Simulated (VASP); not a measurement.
# Si2Ni (Fm-3m) in VASP: a series of runs

The runs below take Si2Ni through single point, with PBE.

Everything below comes from runs of VASP 6.6.1. Logs are shortened: lines on timing, memory, paths and dates and some standing lists are left out, and cuts for length are marked.

**1. The cell of the first run**

Symmetry: Fm-3m, No. 225, cubic system. Conventional cell: a = 5.567 Å, b = 5.567 Å, c = 5.567 Å, α = 90.00°, β = 90.00°, γ = 90.00°. Si (site symmetry -43m) has 4 Ni at 2.41 Å and 6 Si at 2.78 Å within 3.2 Å. Ni (site symmetry m-3m) has 8 Si at 2.41 Å within 3.2 Å.

**2. Single point, PBE, collinear spin (14.38 Å³/atom)**

Input file INCAR:

```
SYSTEM = Si2Ni
PREC = Accurate
ENCUT = 520
EDIFF = 1E-6
ISMEAR = 0
SIGMA = 0.05
LREAL = .FALSE.
LASPH = .TRUE.
NELM = 150
ALGO = Normal
ISIF = 2
LWAVE = .FALSE.
LCHARG = .FALSE.
ISPIN = 2
MAGMOM = 0 0 0.05
LORBIT = 11
LMAXMIX = 4
GGA = PE
NBANDS = 20
```

Input file KPOINTS:

```
Automatic mesh
0
G
  12 12 12
  0 0 0
```

Input file POSCAR:

```
Si2Ni
1.0
    0.0000000000      2.7837328421      2.7837328421
    2.7837328421      0.0000000000      2.7837328421
    2.7837328421      2.7837328421      0.0000000000
Si Ni
2 1
Direct
    0.2500000000      0.2500000000      0.2500000000
    0.7500000000      0.7500000000      0.7500000000
    0.0000000000      0.0000000000      0.0000000000
```

Potentials or basis: VASP PAW PBE potentials, release 64 (Si, Ni).

Command:

```sh
$ cat potpaw_PBE.64/Si/POTCAR potpaw_PBE.64/Ni/POTCAR > POTCAR
$ mpirun -np 1 vasp_std > vasp.out
```

OUTCAR:

```text
SYSTEM = Si2Ni
   PREC = Accurate
   ENCUT = 520
   EDIFF = 1E-6
   ISMEAR = 0
   LREAL = .FALSE.
   LASPH = .TRUE.
   NELM = 150
   ISIF = 2
   ISPIN = 2
   LORBIT = 11
   GGA = PE

 ion  position               nearest neighbor table
   1  0.250  0.250  0.250-   3 2.41   3 2.41   3 2.41   3 2.41   2 2.78   2 2.78   2 2.78   2 2.78
                             2 2.78   2 2.78
   2  0.750  0.750  0.750-   3 2.41   3 2.41   3 2.41   3 2.41   1 2.78   1 2.78   1 2.78   1 2.78
                             1 2.78   1 2.78
   3  0.000  0.000  0.000-   2 2.41   2 2.41   2 2.41   1 2.41   2 2.41   1 2.41   1 2.41   1 2.41

  LATTYP: Found a face centered cubic cell.
 ALAT       =     5.5674656842

  Lattice vectors:

 A1 = (   0.0000000000,   2.7837328421,   2.7837328421)
 A2 = (   2.7837328421,   0.0000000000,   2.7837328421)
 A3 = (   2.7837328421,   2.7837328421,   0.0000000000)

Analysis of symmetry for initial positions (statically):
=====================================================================
 Subroutine PRICEL returns:
 Original cell was already a primitive cell.

 Routine SETGRP: Setting up the symmetry group for a
 face centered cubic supercell.

 Subroutine GETGRP returns: Found 48 space group operations
 (whereof 48 operations were pure point group operations)
 out of a pool of 48 trial point group operations.

The static configuration has the point symmetry O_h .

Analysis of symmetry for dynamics (positions and initial velocities):
=====================================================================
 Subroutine PRICEL returns:
 Original cell was already a primitive cell.

 Routine SETGRP: Setting up the symmetry group for a
 face centered cubic supercell.

 Subroutine GETGRP returns: Found 48 space group operations
 (whereof 48 operations were pure point group operations)
 out of a pool of 48 trial point group operations.

The dynamic configuration has the point symmetry O_h .

Analysis of structural, dynamic, and magnetic symmetry:
=====================================================================
 Subroutine PRICEL returns:
 Original cell was already a primitive cell.

 Routine SETGRP: Setting up the symmetry group for a
 face centered cubic supercell.

 Subroutine GETGRP returns: Found 48 space group operations
 (whereof 48 operations were pure point group operations)
 out of a pool of 48 trial point group operations.

The overall configuration has the point symmetry O_h .

 Subroutine INISYM returns: Found 48 space group operations
 (whereof 48 operations are pure point group operations),
 and found     1 'primitive' translations

----------------------------------------------------------------------------------------

                                     Primitive cell

  volume of cell :      43.1432

  direct lattice vectors                    reciprocal lattice vectors
     0.000000000  2.783732842  2.783732842    -0.179614937  0.179614937  0.179614937
     2.783732842  0.000000000  2.783732842     0.179614937 -0.179614937  0.179614937
     2.783732842  2.783732842  0.000000000     0.179614937  0.179614937 -0.179614937

  length of vectors
     3.936792739  3.936792739  3.936792739     0.311102197  0.311102197  0.311102197

  position of ions in fractional coordinates (direct lattice)
     0.250000000  0.250000000  0.250000000
     0.750000000  0.750000000  0.750000000
     0.000000000  0.000000000  0.000000000

  ion indices of the primitive-cell ions
   primitive index   ion index
                 1           1
                 2           2
                 3           3

----------------------------------------------------------------------------------------

 KPOINTS: Automatic mesh

Automatic generation of k-mesh.
 Grid dimensions read from file:
 generate k-points for:   12   12   12

 Generating k-lattice:

  Cartesian coordinates                     Fractional coordinates (reciprocal lattice)
    -0.014967911  0.014967911  0.014967911     0.083333333  0.000000000  0.000000000
     0.014967911 -0.014967911  0.014967911     0.000000000  0.083333333  0.000000000
     0.014967911  0.014967911 -0.014967911     0.000000000  0.000000000  0.083333333

  Length of vectors
     0.025925183  0.025925183  0.025925183

  Shift w.r.t. Gamma in fractional coordinates (k-lattice)
     0.000000000  0.000000000  0.000000000

 Subroutine IBZKPT returns following result:
 ===========================================

 Found     72 irreducible k-points:

 Following reciprocal coordinates:
            Coordinates               Weight
  0.000000  0.000000  0.000000      1.000000
  0.083333  0.000000  0.000000      8.000000
  0.166667  0.000000  0.000000      8.000000
  0.250000  0.000000  0.000000      8.000000
  0.333333  0.000000  0.000000      8.000000
  0.416667  0.000000  0.000000      8.000000
[... 16 lines left out ...]
  0.500000  0.166667  0.000000     24.000000
 -0.416667  0.166667  0.000000     24.000000
 [... further k-points ...]
   k-points           NKPTS =     72   k-points in BZ     NKDIM =     72   number of bands    NBANDS=     20
   number of dos      NEDOS =    301   number of ions     NIONS =      3
   total plane-waves  NPLWV =  27000
   dimension x,y,z NGX =    30 NGY =   30 NGZ =   30
   dimension x,y,z NGXF=    60 NGYF=   60 NGZF=   60
   ions per type =               2   1
   NGX,Y,Z   is equivalent  to a cutoff of  12.67, 12.67, 12.67 a.u.
   NGXF,Y,Z  is equivalent  to a cutoff of  25.34, 25.34, 25.34 a.u.
 SYSTEM =  Si2Ni
   PREC   = accura    normal or accurate (medium, high low for compatibility)
   ISTART =      0    job   : 0-new  1-cont  2-samecut
   ICHARG =      2    charge: 1-file 2-atom 10-const
   ISPIN  =      2    spin polarized calculation?
   LNONCOLLINEAR =      F non collinear calculations
   LSORBIT =      F    spin-orbit coupling
   LASPH  =      T    aspherical Exc in radial PAW
   ENCUT  =  520.0 eV  38.22 Ry    6.18 a.u.   7.32  7.32  7.32*2*pi/ulx,y,z
   NELM   =    150;   NELMIN=  2; NELMDL= -5     # of ELM steps
   EDIFF  = 0.1E-05   stopping-criterion for ELM
   LREAL  =      F    real-space projection
[... 7 lines left out ...]
   TEBEG  =    0.0;   TEEND  =   0.0 temperature during run
   PSTRESS=    0.0 pullay stress
   NELECT =      18.0000    total number of electrons
   NUPDOWN=      -1.0000    fix difference up-down
   EMIN   =  10.00;   EMAX   =-10.00  energy-range for DOS
   EFERMI =   0.00;   METHOD = LEGACY
   ISMEAR =     0;   SIGMA  =   0.05  broadening in eV -4-tet -1-fermi 0-gaus
   EFERMI_NEDOS =   21; number of points for ismear=-14 and -15
   IALGO  =     38    algorithm
   IMIX   =      4    mixing-type and parameters
     AMIX     =   0.40;   BMIX     =  1.00
     AMIX_MAG =   1.60;   BMIX_MAG =  1.00
  volume/ion in A,a.u.               =      14.38        97.05
  Fermi-wavevector in a.u.,A,eV,Ry     =   1.223286  2.311676 20.360158  1.496429
  Thomas-Fermi vector in A             =   2.358403
   LORBIT       =     11    0 simple, 1 ext, 2 COOP (PROOUT), +10 PAW based schemes
   GGA     = PE    functional components
   LHFCALC =     F    Hartree Fock is set to
   AEXX    =    0.0000 exact exchange contribution
   IVDW    =     0    specifies the selected vdW correction
   LEPSILON=     F    determine dielectric tensor
   LRPA    =     F    only Hartree local field effects (RPA)
 spin polarized calculation
 Gauss-broadening in eV      SIGMA  =   0.05
  energy-cutoff  :      520.00
  volume of cell :       43.14
 maximum number of plane-waves:      1211
 NGX is ok and might be reduce to    30

 number of electron      18.0000010 magnetization      -0.0001315

 number of electron      18.0000010 magnetization       0.0000125

 Free energy of the ion-electron system (eV)
  ---------------------------------------------------
  ext. energy  EPLUGINS =         0.00000000
  ---------------------------------------------------
  free energy    TOTEN  =       -17.29037649 eV

  energy without entropy =      -17.28932000  energy(sigma->0) =      -17.28984824

 E-fermi :   9.1077     XC(G=0): -11.1859

 val. band max:        9.0824633881   @ k =   0.5000   0.3333   0.0000
 cond. band min:       9.1568487888   @ k =   0.4167   0.2500   0.0000
 fundamental gap:      0.0743854007
 Fermi energy:         9.1077218625

 spin component 1

 k-point     1 :       0.0000    0.0000    0.0000
  band No.  band energies     occupation
      1      -3.8410      1.00000
      2       4.5497      1.00000
      3       4.5497      1.00000
      4       4.5497      1.00000
      5       6.1494      1.00000
      6       6.1494      1.00000
[... 12 lines left out ...]
     19      18.0720      0.00000
     20      20.7923      0.00000
[... 507 lines left out ...]
 k-point    24 :      -0.4167    0.1667    0.0000
  band No.  band energies     occupation
      1      -0.6488      1.00000
      2       0.1454      1.00000
      3       4.3083      1.00000
      4       5.1058      1.00000
      5       5.4064      1.00000
      6       6.0642      1.00000
[... 12 lines left out ...]
     19      22.0254      0.00000
     20      22.5130      0.00000

 [... further k-points ...]

 spin component 2

 k-point     1 :       0.0000    0.0000    0.0000
  band No.  band energies     occupation
      1      -3.8410      1.00000
      2       4.5497      1.00000
      3       4.5497      1.00000
      4       4.5497      1.00000
      5       6.1494      1.00000
      6       6.1494      1.00000
[... 12 lines left out ...]
     19      18.0720      0.00000
     20      20.7923      0.00000
[... 507 lines left out ...]
 k-point    24 :      -0.4167    0.1667    0.0000
  band No.  band energies     occupation
      1      -0.6488      1.00000
      2       0.1454      1.00000
      3       4.3083      1.00000
      4       5.1058      1.00000
      5       5.4064      1.00000
      6       6.0642      1.00000
[... 12 lines left out ...]
     19      22.0254      0.00000
     20      22.5130      0.00000

 [... further k-points ...]

------------------------ aborting loop because EDIFF is reached ----------------------------------------

  FORCE on cell =-STRESS in cart. coord.  units (eV):
  Direction    XX          YY          ZZ          XY          YZ          ZX
  --------------------------------------------------------------------------------------
  -------------------------------------------------------------------------------------
  Total       -2.2204796     -2.2204796     -2.2204796      0.0000000      0.0000000     -0.0000000
  in kB      -82.4602627    -82.4602627    -82.4602627      0.0000000      0.0000000     -0.0000000
  external PRESSURE =     -82.4602627 kB  Pullay stress =       0.0000000 kB

 VOLUME and BASIS-vectors are now :
 -----------------------------------------------------------------------------
  energy-cutoff  :      520.00
  volume of cell :       43.14
      direct lattice vectors                 reciprocal lattice vectors
     0.000000000  2.783732842  2.783732842    -0.179614937  0.179614937  0.179614937
     2.783732842  0.000000000  2.783732842     0.179614937 -0.179614937  0.179614937
     2.783732842  2.783732842  0.000000000     0.179614937  0.179614937 -0.179614937

 POSITION                                       TOTAL-FORCE (eV/Angst)
 -----------------------------------------------------------------------------------
      1.39187      1.39187      1.39187        -0.000000     -0.000000     -0.000000
      4.17560      4.17560      4.17560         0.000000      0.000000      0.000000
      0.00000      0.00000      0.00000         0.000000      0.000000     -0.000000
 -----------------------------------------------------------------------------------
    total drift:                                0.000000     -0.000000     -0.000000

  FREE ENERGIE OF THE ION-ELECTRON SYSTEM (eV)
  ---------------------------------------------------
  free  energy   TOTEN  =       -17.2903764865 eV

  energy  without entropy=      -17.2893200006  energy(sigma->0) =      -17.28984824

 total charge

# of ion       s       p       d       tot
------------------------------------------
    1        0.756   0.787   0.000   1.543
    2        0.756   0.787   0.000   1.543
    3        0.516   0.679   8.403   9.597
--------------------------------------------------
tot          2.028   2.253   8.403  12.684

 magnetization (x)

# of ion       s       p       d       tot
------------------------------------------
    1        0.000   0.000   0.000   0.000
    2        0.000   0.000   0.000   0.000
    3       -0.000  -0.000  -0.000  -0.000
--------------------------------------------------
tot         -0.000   0.000  -0.000  -0.000
```

Run time: 61 s. Hardware: 1 thread of Intel Xeon 6975P-C (Granite Rapids), shared host; peak memory 0.24 GiB.

Results:

```yaml
Free_energy: -17.2904 eV
Pressure: -8.2 GPa
Band_gap_on_the_k_mesh: zero (filled and empty bands overlap)
Net_moment: 0.00 μB per cell
Valence_electrons_inside_the_program's_atomic_spheres: Si 1.54; Ni 9.60
```

Caveat: the cell stands under tension.

[end of part 1 of 2]

The gap in the log of VASP goes by the Fermi energy; the results here count the filled bands.